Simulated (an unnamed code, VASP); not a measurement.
ZnCu2SnSe4: VASP beside the unnamed code

The input INCAR:

```
SYSTEM = ZnCu2SnSe4
PREC = Accurate ; ENCUT = 520
EDIFF = 1E-6 ; ISMEAR = -1
SIGMA = 0.02 ; LREAL = .FALSE.
LASPH = .TRUE. ; NELM = 100
ALGO = Normal ; ISIF = 2
LWAVE = .FALSE. ; LCHARG = .FALSE.
GGA = PE ; NBANDS = 46
```

File KPOINTS:

```
Automatic mesh
0
G
  6 6 6
  0 0 0
```

Contents of POSCAR:

```
ZnCu2SnSe4
1.0
   -2.8530806192      2.8530806192      5.7028415951
    2.8530806192     -2.8530806192      5.7028415951
    2.8530806192      2.8530806192     -5.7028415951
Cu Zn Sn Se
2 1 1 4
Direct
    0.0000000000      0.0000000000      0.0000000000
    0.7500000000      0.2500000000      0.5000000000
    0.2500000000      0.7500000000      0.5000000000
    0.5000000000      0.5000000000      0.0000000000
    0.1009140144      0.6294170945      0.9907029608
    0.3705829055      0.3612858664      0.4714969199
    0.6387141336      0.1102110536      0.0092970392
    0.8897889464      0.8990859856      0.5285030801
```

Input for the unnamed code:

```yaml
crystal:
  lattice:
    - [-2.8530806192, 2.8530806192, 5.7028415951]
    - [2.8530806192, -2.8530806192, 5.7028415951]
    - [2.8530806192, 2.8530806192, -5.7028415951]
  atoms:
    - { symbol: Cu, position: [0.0, 0.0, 0.0] }
    - { symbol: Cu, position: [0.75, 0.25, 0.5] }
    - { symbol: Zn, position: [0.25, 0.75, 0.5] }
    - { symbol: Sn, position: [0.5, 0.5, 0.0] }
    - { symbol: Se, position: [0.1009140144, 0.6294170945, 0.9907029608] }
    - { symbol: Se, position: [0.3705829055, 0.3612858664, 0.4714969199] }
    - { symbol: Se, position: [0.6387141336, 0.1102110536, 0.0092970392] }
    - { symbol: Se, position: [0.8897889464, 0.8990859856, 0.5285030801] }
kpoints:
  mp_grid: { grid: [6, 6, 6] }
hamiltonian:
  xc: pbe
scf:
  occupations: { method: fermi_dirac, width: 0.02 }
  n_extra_bands: 6
output:
  forces: true
  stress: true
  eigenvalues: true
```

Alike in both runs: task single point; functional PBE; k mesh 6 × 6 × 6; occupations fermi-dirac, width 0.02 eV; no spin polarisation.

|  | VASP | unnamed code |
| --- | --- | --- |
| version | VASP 6.6.1 | unnamed code |
| potentials or method | VASP PAW PBE potentials, release 64 (Cu, Zn, Sn_d, Se) | plane waves, PAW |
| plane-wave cutoff (eV) | 520 | 420 |
| valence electrons in the cell | 72 | 128 |

```csv
,VASP,unnamed code,unnamed code less VASP
pressure (GPa),2.0,1.9,-0.17
rms of the force components (eV/Å),0.014,0.020,+0.0067
```

Atom by atom the forces differ by 0.007 eV/Å (rms over components). The functional is the same, so the differences come from potentials, cutoffs and numerics. VASP's potentials hold 72 valence electrons a cell and the unnamed code's 128, so a difference there can come from the potentials and not from the codes.

Run times:

- unnamed code: 30 s of wall time on 2 threads of an Arm Neoverse V1, started by `dft run input.yaml --threads 2 --pin off --max-ram 3686MiB --backend cpu --events-out ev --progress --plain --runs-dir out`.

Each run was timed once on a shared host, so it is rough. A run may also have computed things that aren't shown. The unnamed code was a development build.
